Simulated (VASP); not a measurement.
A run of VASP 6.6.1:

INCAR

```
SYSTEM = TiSi12N16
ALGO     = Normal         ! electronic algorithm
EDIFF    = 1E-6           ! SCF threshold, eV
ENCUT    = 520            ! plane-wave cutoff, eV
GGA      = PE             ! functional
GGA_COMPAT= .FALSE.      
ISIF     = 2              ! what is computed and relaxed
ISMEAR   = -1             ! smearing method
ISYM     = -1           
LASPH    = .TRUE.         ! aspherical terms in the spheres
LCHARG   = .FALSE.        ! write CHGCAR
LREAL    = Auto         
LWAVE    = .FALSE.        ! write WAVECAR
NBANDS   = 90             ! bands
NELECT   = 138.0        
NELM     = 120            ! most SCF steps
PREC     = Accurate       ! precision mode
SIGMA    = 0.01           ! smearing width, eV
```

Contents of KPOINTS:

```
explicit points
4
Reciprocal
  0.25000000   0.25000000   0.25000000 2
  0.25000000   0.25000000   0.75000000 2
  0.25000000   0.75000000   0.25000000 2
  0.25000000   0.75000000   0.75000000 2
```

File POSCAR:

```
TiSi12N16
1.0
    7.6633883300      0.0000000000      0.0000000000
   -3.8316941700      6.6366889800      0.0000000000
    0.0000000000      0.0000000000      5.8522780000
Si N Ti
12 16 1
Direct
    0.2300257100      0.8229503300      0.3755909700
    0.4096201200      0.2354442900      0.1314977100
    0.8255542400      0.5898621700      0.1298746600
    0.1763858100      0.4074421100      0.3753536700
    0.5919712200      0.7691412800      0.3738080400
    0.7636203500      0.1731613700      0.1296098200
    0.2349943300      0.8257149400      0.8706240500
    0.4066337900      0.2297284400      0.6264266000
    0.8222424300      0.5914491300      0.6248766500
    0.1730755100      0.4090126300      0.8703437400
    0.5889658700      0.7634104100      0.8687193500
    0.7686161700      0.1759250200      0.6246405300
    0.3330327600      0.6667022700      0.3649023000
    0.6660179100      0.3324089100      0.1272496000
    0.9685017300      0.6658108100      0.3777925800
    0.2817708800      0.9699620900      0.1233348800
    0.6850040200      0.7149359900      0.1206674400
    0.3316901200      0.3016435800      0.3789868200
    0.0296310900      0.3142265200      0.1225226500
    0.6969574200      0.0294424500      0.3765822100
    0.3325900800      0.6664738300      0.8730102900
    0.6655816100      0.3321623500      0.6353181800
    0.9689928700      0.6846576700      0.8777085000
    0.3016710200      0.9694251100      0.6236498700
    0.6668675700      0.6971799000      0.6212237400
    0.3136526500      0.2839964900      0.8795524900
    0.0301255400      0.3331219900      0.6224304600
    0.7168910800      0.0289139400      0.8769013500
   -0.0006937600     -0.0005655500      0.0000324900
```

Potentials or basis: VASP PAW PBE potentials, release 64 (Si, N, Ti_sv).

Run with:

```sh
$ cat potpaw_PBE.64/Si/POTCAR potpaw_PBE.64/N/POTCAR potpaw_PBE.64/Ti_sv/POTCAR > POTCAR
$ mpirun -np 1 vasp_std > vasp.out
```

Hardware: 1 thread of Intel(R) Xeon(R) 6975P-C (Granite Rapids), with other jobs on the host.

Problem. Estimate the wall time of this run.

Solution. It took 3.1 min on 1 thread of Intel(R) Xeon(R) 6975P-C (Granite Rapids) (shared host), peak memory 0.42 GiB. Counts: scf iterations 20, k points 4.
